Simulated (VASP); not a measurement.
# Ta2Si2O (P6/mmm) in VASP: single point with PBE

Aim: the single point of Ta2Si2O with PBE.

Everything below comes from runs of VASP 6.6.1. Logs are shortened: lines on timing, memory, paths and dates and some standing lists are left out, and cuts for length are marked.

**1. The cell of the first run**

Symmetry: P6/mmm, No. 191, hexagonal system. Conventional cell: a = 4.008 Å, b = 4.008 Å, c = 6.661 Å, α = 90.00°, β = 90.00°, γ = 120.00°. Ta (site symmetry 6mm) has 1 O at 1.93 Å and 6 Si at 2.70 Å and 1 Ta at 2.80 Å within 2.8 Å. Within 3.1 Å of Si (site symmetry -6m2) lie 3 Si at 2.31 Å and 6 Ta at 2.70 Å. Within 2.6 Å of O (site symmetry 6/mmm) lie 2 Ta at 1.93 Å.

The cell was generated, and may not be a known phase.

**2. Single point, PBE**

Input file INCAR:

```
SYSTEM = Ta2Si2O
PREC = Accurate
ENCUT = 700
EDIFF = 1E-6
ISMEAR = 0
SIGMA = 0.1
LREAL = .False.
LASPH = .True.
NELM = 120
ALGO = Normal
ISIF = 2
LWAVE = .False.
LCHARG = .True.
GGA = PE
LELF = .True.
LVHAR = .True.
NBANDS = 28
GGA_COMPAT = .False.
```

Input file KPOINTS:

```
regular mesh
0
Gamma
  12 12 6
  0 0 0
```

Input file POSCAR:

```
Ta2Si2O
1.0
    4.0081330005      0.0000000000      0.0000000000
   -2.0040665002      3.4711450002      0.0000000000
    0.0000000000      0.0000000000      6.6613013067
Ta Si O
2 2 1
Direct
    0.0000000000      0.0000000000      0.7098203808
    0.0000000000      0.0000000000      0.2901796192
    0.3333333333      0.6666666667      0.5000000000
    0.6666666667      0.3333333333      0.5000000000
    0.0000000000      0.0000000000      0.0000000000
```

Potentials or basis: VASP PAW PBE potentials, release 64 (Ta_sv_GW, Si, O).

Started as:

```
> cat potpaw_PBE.64/Ta_sv_GW/POTCAR potpaw_PBE.64/Si/POTCAR potpaw_PBE.64/O/POTCAR > POTCAR
> mpirun -np 1 vasp_std > vasp.out
```

OUTCAR:

```text
SYSTEM = Ta2Si2O
   PREC = Accurate
   ENCUT = 700
   EDIFF = 1E-6
   ISMEAR = 0
   LREAL = .False.
   LASPH = .True.
   NELM = 120
   ISIF = 2
   GGA = PE

 ion  position               nearest neighbor table
   1  0.000  0.000  0.710-   5 1.93   4 2.70   3 2.70   3 2.70   4 2.70   4 2.70   3 2.70   2 2.80

   2  0.000  0.000  0.290-   5 1.93   4 2.70   3 2.70   3 2.70   4 2.70   4 2.70   3 2.70   1 2.80

   3  0.333  0.667  0.500-   4 2.31   4 2.31   4 2.31   1 2.70   2 2.70   2 2.70   1 2.70   2 2.70
                             1 2.70
   4  0.667  0.333  0.500-   3 2.31   3 2.31   3 2.31   1 2.70   2 2.70   1 2.70   2 2.70   1 2.70
                             2 2.70
   5  0.000  0.000  0.000-   1 1.93   2 1.93

  LATTYP: Found a hexagonal cell.
 ALAT       =     4.0081330005
 C/A-ratio  =     1.6619461744

  Lattice vectors:

 A1 = (   4.0081330005,   0.0000000000,   0.0000000000)
 A2 = (  -2.0040665002,   3.4711450002,   0.0000000000)
 A3 = (   0.0000000000,   0.0000000000,   6.6613013067)

Analysis of symmetry for initial positions (statically):
=====================================================================
 Subroutine PRICEL returns:
 Original cell was already a primitive cell.

 Routine SETGRP: Setting up the symmetry group for a
 hexagonal supercell.

 Subroutine GETGRP returns: Found 24 space group operations
 (whereof 24 operations were pure point group operations)
 out of a pool of 24 trial point group operations.

The static configuration has the point symmetry D_6h.

Analysis of symmetry for dynamics (positions and initial velocities):
=====================================================================
 Subroutine PRICEL returns:
 Original cell was already a primitive cell.

 Routine SETGRP: Setting up the symmetry group for a
 hexagonal supercell.

 Subroutine GETGRP returns: Found 24 space group operations
 (whereof 24 operations were pure point group operations)
 out of a pool of 24 trial point group operations.

The dynamic configuration has the point symmetry D_6h.

 Subroutine INISYM returns: Found 24 space group operations
 (whereof 24 operations are pure point group operations),
 and found     1 'primitive' translations

----------------------------------------------------------------------------------------

                                     Primitive cell

  volume of cell :      92.6774

  direct lattice vectors                    reciprocal lattice vectors
     4.008133000  0.000000000  0.000000000     0.249492719  0.144044688  0.000000000
    -2.004066500  3.471145000  0.000000000     0.000000000  0.288089377  0.000000000
     0.000000000  0.000000000  6.661301307     0.000000000  0.000000000  0.150120818

  length of vectors
     4.008133000  4.008133000  6.661301307     0.288089377  0.288089377  0.150120818

  position of ions in fractional coordinates (direct lattice)
     0.000000000  0.000000000  0.709820381
     0.000000000  0.000000000  0.290179619
     0.333333333  0.666666667  0.500000000
     0.666666667  0.333333333  0.500000000
     0.000000000  0.000000000  0.000000000

  ion indices of the primitive-cell ions
   primitive index   ion index
                 1           1
                 2           2
                 3           3
                 4           4
                 5           5

----------------------------------------------------------------------------------------

 KPOINTS: regular mesh

Automatic generation of k-mesh.
 Grid dimensions read from file:
 generate k-points for:   12   12    6

 Generating k-lattice:

  Cartesian coordinates                     Fractional coordinates (reciprocal lattice)
     0.020791060  0.012003724  0.000000000     0.083333333  0.000000000  0.000000000
     0.000000000  0.024007448  0.000000000     0.000000000  0.083333333  0.000000000
     0.000000000  0.000000000  0.025020136     0.000000000  0.000000000  0.166666667

  Length of vectors
     0.024007448  0.024007448  0.025020136

  Shift w.r.t. Gamma in fractional coordinates (k-lattice)
     0.000000000  0.000000000  0.000000000

 Subroutine IBZKPT returns following result:
 ===========================================

 Found     76 irreducible k-points:

 Following reciprocal coordinates:
            Coordinates               Weight
  0.000000  0.000000  0.000000      1.000000
  0.083333  0.000000  0.000000      6.000000
  0.166667 -0.000000  0.000000      6.000000
  0.250000 -0.000000  0.000000      6.000000
  0.333333 -0.000000  0.000000      6.000000
  0.416667 -0.000000  0.000000      6.000000
[... 16 lines left out ...]
  0.250000 -0.000000  0.166667     12.000000
  0.333333 -0.000000  0.166667     12.000000
 [... further k-points ...]
   k-points           NKPTS =     76   k-points in BZ     NKDIM =     76   number of bands    NBANDS=     28
   number of dos      NEDOS =    301   number of ions     NIONS =      5
   total plane-waves  NPLWV =  77760
   dimension x,y,z NGX =    36 NGY =   36 NGZ =   60
   dimension x,y,z NGXF=    72 NGYF=   72 NGZF=  120
   ions per type =               2   2   1
   NGX,Y,Z   is equivalent  to a cutoff of  14.93, 14.93, 14.97 a.u.
   NGXF,Y,Z  is equivalent  to a cutoff of  29.86, 29.86, 29.95 a.u.
 SYSTEM =  Ta2Si2O
   PREC   = accura    normal or accurate (medium, high low for compatibility)
   ISTART =      0    job   : 0-new  1-cont  2-samecut
   ICHARG =      2    charge: 1-file 2-atom 10-const
   ISPIN  =      1    spin polarized calculation?
   LNONCOLLINEAR =      F non collinear calculations
   LSORBIT =      F    spin-orbit coupling
   LASPH  =      T    aspherical Exc in radial PAW
   ENCUT  =  700.0 eV  51.45 Ry    7.17 a.u.   8.65  8.65 14.37*2*pi/ulx,y,z
   NELM   =    120;   NELMIN=  2; NELMDL= -5     # of ELM steps
   EDIFF  = 0.1E-05   stopping-criterion for ELM
   LREAL  =      F    real-space projection
   EDIFFG = 0.1E-04   stopping-criterion for IOM
   NSW    =      0    number of steps for IOM
   IBRION =     -1    ionic relax: 0-MD 1-quasi-New 2-CG
   NFREE  =      0    steps in history (QN), initial steepest desc. (CG)
   ISIF   =      2    stress and relaxation
   ISYM   =      2    0-nonsym 1-usesym 2-fastsym
   POTIM  = 0.5000    time-step for ionic-motion
   TEBEG  =    0.0;   TEEND  =   0.0 temperature during run
   PSTRESS=    0.0 pullay stress
   NELECT =      40.0000    total number of electrons
   NUPDOWN=      -1.0000    fix difference up-down
   EMIN   =  10.00;   EMAX   =-10.00  energy-range for DOS
   EFERMI =   0.00;   METHOD = LEGACY
   ISMEAR =     0;   SIGMA  =   0.10  broadening in eV -4-tet -1-fermi 0-gaus
   EFERMI_NEDOS =   21; number of points for ismear=-14 and -15
   IALGO  =     38    algorithm
   IMIX   =      4    mixing-type and parameters
     AMIX     =   0.40;   BMIX     =  1.00
     AMIX_MAG =   1.60;   BMIX_MAG =  1.00
  volume/ion in A,a.u.               =      18.54       125.08
  Fermi-wavevector in a.u.,A,eV,Ry     =   1.237191  2.337952 20.825651  1.530642
  Thomas-Fermi vector in A             =   2.371769
   LORBIT       =      0    0 simple, 1 ext, 2 COOP (PROOUT), +10 PAW based schemes
   GGA     = PE    functional components
   LHFCALC =     F    Hartree Fock is set to
   AEXX    =    0.0000 exact exchange contribution
   IVDW    =     0    specifies the selected vdW correction
   LEPSILON=     F    determine dielectric tensor
   LRPA    =     F    only Hartree local field effects (RPA)
 non-spin polarized calculation
 Gauss-broadening in eV      SIGMA  =   0.10
  energy-cutoff  :      700.00
  volume of cell :       92.68
 maximum number of plane-waves:      3921
 NGX is ok and might be reduce to    36

 number of electron      39.9999998 magnetization

 Free energy of the ion-electron system (eV)
  ---------------------------------------------------
  ext. energy  EPLUGINS =         0.00000000
  ---------------------------------------------------
  free energy    TOTEN  =       -46.73505305 eV

  energy without entropy =      -46.72689444  energy(sigma->0) =      -46.73097375

 E-fermi :   7.1967     XC(G=0): -10.3050

 val. band max:        7.1931689425   @ k =   0.3333   0.2500   0.5000
 cond. band min:       7.1990795297   @ k =   0.3333   0.2500   0.3333
 fundamental gap:      0.0059105872
 Fermi energy:         7.1966865861

 k-point     1 :       0.0000    0.0000    0.0000
  band No.  band energies     occupation
      1     -61.5547      2.00000
      2     -61.5200      2.00000
      3     -28.4901      2.00000
      4     -27.9728      2.00000
      5     -27.9728      2.00000
      6     -27.9150      2.00000
[... 20 lines left out ...]
     27      10.4251      0.00000
     28      10.8583      0.00000

 k-point     2 :       0.0833    0.0000    0.0000
  band No.  band energies     occupation
      1     -61.5547      2.00000
      2     -61.5200      2.00000
      3     -28.4895      2.00000
      4     -27.9757      2.00000
      5     -27.9735      2.00000
      6     -27.9149      2.00000
[... 20 lines left out ...]
     27      10.4829      0.00000
     28      11.1718      0.00000

 k-point     3 :       0.1667   -0.0000    0.0000
  band No.  band energies     occupation
      1     -61.5546      2.00000
      2     -61.5199      2.00000
      3     -28.4880      2.00000
      4     -27.9834      2.00000
      5     -27.9754      2.00000
      6     -27.9152      2.00000
[... 20 lines left out ...]
     27      10.5987      0.00000
     28      11.8865      0.00000

 k-point     4 :       0.2500   -0.0000    0.0000
  band No.  band energies     occupation
      1     -61.5544      2.00000
      2     -61.5197      2.00000
      3     -28.4860      2.00000
      4     -27.9940      2.00000
      5     -27.9780      2.00000
      6     -27.9231      2.00000
[... 578 lines left out ...]
     27      10.6140      0.00000
     28      11.8729      0.00000

 k-point    23 :       0.2500   -0.0000    0.1667
  band No.  band energies     occupation
      1     -61.5542      2.00000
      2     -61.5198      2.00000
      3     -28.4697      2.00000
      4     -27.9933      2.00000
      5     -27.9773      2.00000
      6     -27.9323      2.00000
[... 20 lines left out ...]
     27      10.8787      0.00000
     28      11.3607      0.00000

 k-point    24 :       0.3333   -0.0000    0.1667
  band No.  band energies     occupation
      1     -61.5540      2.00000
      2     -61.5196      2.00000
      3     -28.4677      2.00000
      4     -28.0039      2.00000
      5     -27.9799      2.00000
      6     -27.9327      2.00000
[... 20 lines left out ...]
     27      10.4646      0.00000
     28      11.0962      0.00000

 [... further k-points ...]

------------------------ aborting loop because EDIFF is reached ----------------------------------------

  FORCE on cell =-STRESS in cart. coord.  units (eV):
  Direction    XX          YY          ZZ          XY          YZ          ZX
  --------------------------------------------------------------------------------------
  -------------------------------------------------------------------------------------
  Total       -0.0892917     -0.0892917      0.0163167     -0.0000000      0.0000000      0.0000000
  in kB       -1.5436460     -1.5436460      0.2820778     -0.0000000      0.0000000      0.0000000
  external PRESSURE =      -0.9350714 kB  Pullay stress =       0.0000000 kB

 VOLUME and BASIS-vectors are now :
 -----------------------------------------------------------------------------
  energy-cutoff  :      700.00
  volume of cell :       92.68
      direct lattice vectors                 reciprocal lattice vectors
     4.008133000  0.000000000  0.000000000     0.249492719  0.144044688  0.000000000
    -2.004066500  3.471145000  0.000000000     0.000000000  0.288089377  0.000000000
     0.000000000  0.000000000  6.661301307     0.000000000  0.000000000  0.150120818

 POSITION                                       TOTAL-FORCE (eV/Angst)
 -----------------------------------------------------------------------------------
      0.00000      0.00000      4.72833        -0.000000     -0.000000     -0.033250
      0.00000      0.00000      1.93297         0.000000     -0.000000      0.033250
     -0.00000      2.31410      3.33065         0.000000      0.000000      0.000000
      2.00407      1.15705      3.33065        -0.000000      0.000000     -0.000000
      0.00000      0.00000      0.00000        -0.000000     -0.000000     -0.000000
 -----------------------------------------------------------------------------------
    total drift:                               -0.000000     -0.000000     -0.000000

  FREE ENERGIE OF THE ION-ELECTRON SYSTEM (eV)
  ---------------------------------------------------
  free  energy   TOTEN  =       -46.7350530534 eV

  energy  without entropy=      -46.7268944436  energy(sigma->0) =      -46.73097375
```

Run time: 4.3 min. Hardware: 1 thread of AMD EPYC 9R45 (Zen 5), shared host; peak memory 0.43 GiB.

What came out:

```yaml
Free_energy: -46.7351 eV
Pressure: -0.1 GPa
Largest_force: 0.033 eV/Å
Band_gap_on_the_k_mesh: zero (bands 20 and 21 overlap by 1.33 eV)
```

Forces on the atoms (eV/Å):
```
Ta   0.000  0.000 -0.033
Ta   0.000  0.000  0.033
Si   0.000  0.000  0.000
Si   0.000  0.000  0.000
O    0.000  0.000  0.000
```

Stress tensor (GPa, compression positive):
```
-0.15  0.00  0.00
 0.00 -0.15  0.00
 0.00  0.00  0.03
```

Caveat: spin-orbit coupling is left out, which moves the levels of the heavy elements.
